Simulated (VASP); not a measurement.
Set up this calculation in VASP 6.6.1, as the native input.

- Task: density of states
- Functional: PBE
- Potentials or basis: VASP PAW PBE potentials, release 64 (Ce, Ti_sv, N)
- Cutoff: 520 eV
- k mesh: 5 × 5 × 5
- Occupations: fermi-dirac, width 0.1 eV
- Spin: no spin polarisation
- Dipole correction: no
- k mesh for the DOS: 8 × 8 × 8
- Occupations for the DOS: tetrahedron
- Further INCAR settings: ALGO = Normal; EDIFF = 1e-06; NBANDS = 63

Ce2TiN3:

```
Ce Ti N
1.0
    -1.87006   -5.15323    6.21375
    -3.74013    0.00000    0.00000
     1.87006   -1.71774   -6.21375
Ce Ti N
4 2 6
Direct
  0.67666 0.64668 0.97002
  0.17666 0.64668 0.47002
  0.82334 0.35332 0.52998
  0.32334 0.35332 0.02998
  0.00000 0.00000 0.00000
  0.50000 0.00000 0.50000
  0.00000 0.50000 0.00000
  0.50000 0.50000 0.50000
  0.58190 0.83620 0.25430
  0.08190 0.83620 0.75430
  0.91810 0.16380 0.24570
  0.41810 0.16380 0.74570
```

These files were run (other wordings do the same):

POSCAR

```
Ce2TiN3
1.0
   -1.8700633400     -5.1532298800      6.2137481900
   -3.7401276700      0.0000000000      0.0000000000
    1.8700633400     -1.7177432900     -6.2137481900
Ce Ti N
4 2 6
Direct
    0.6766600000      0.6466800000      0.9700200000
    0.1766600000      0.6466800000      0.4700200000
    0.8233400000      0.3533200000      0.5299800000
    0.3233400000      0.3533200000      0.0299800000
    0.0000000000      0.0000000000      0.0000000000
    0.5000000000      0.0000000000      0.5000000000
    0.0000000000      0.5000000000      0.0000000000
    0.5000000000      0.5000000000      0.5000000000
    0.5819000000      0.8362000000      0.2543000000
    0.0819000000      0.8362000000      0.7543000000
    0.9181000000      0.1638000000      0.2457000000
    0.4181000000      0.1638000000      0.7457000000
```

INCAR.step1

```
PREC = Accurate
ENCUT = 520
EDIFF = 1E-6
ISMEAR = -1
SIGMA = 0.1
LREAL = F
LASPH = T
NELM = 100
ALGO = Normal
ISIF = 2
LWAVE = F
LCHARG = T
LMAXMIX = 6
GGA = PE
NBANDS = 63
```

KPOINTS.step1

```
regular mesh
0
Gamma
  5 5 5
```

INCAR.step2

```
PREC = Accurate
ENCUT = 520
EDIFF = 1E-6
ISMEAR = -5
SIGMA = 0.1
LREAL = F
LASPH = T
NELM = 100
ALGO = Normal
ISIF = 2
LWAVE = F
LCHARG = F
LMAXMIX = 6
GGA = PE
LORBIT = 10
NBANDS = 63
NEDOS = 1001
ICHARG = 11
```

KPOINTS.step2

```
regular mesh
0
Gamma
  8 8 8
```

Potentials or basis: VASP PAW PBE potentials, release 64 (Ce, Ti_sv, N).

The run is started by

```console
$ cat potpaw_PBE.64/Ce/POTCAR potpaw_PBE.64/Ti_sv/POTCAR potpaw_PBE.64/N/POTCAR > POTCAR
$ cp INCAR.step1 INCAR
$ cp KPOINTS.step1 KPOINTS
$ mpirun -np 1 vasp_std > vasp.out
$ cp INCAR.step2 INCAR
$ cp KPOINTS.step2 KPOINTS
$ mpirun -np 1 vasp_std > vasp.out
```

Results of the run:

```
Valence electrons inside the program's atomic spheres : Ce 9.77; Ti 10.64; N 3.81, 3.69
```

Caveat: spin-orbit coupling is left out, which moves the levels of the heavy elements; the run has no spin polarisation; without U or exact exchange the f levels are misplaced, which can close gaps and shift moments and volumes.

It took 56 min on 1 thread of Intel(R) Xeon(R) Platinum 8259CL CPU @ 2.50GHz (Skylake/Cascade Lake), with other jobs on the host, peak memory 1.2 GiB.
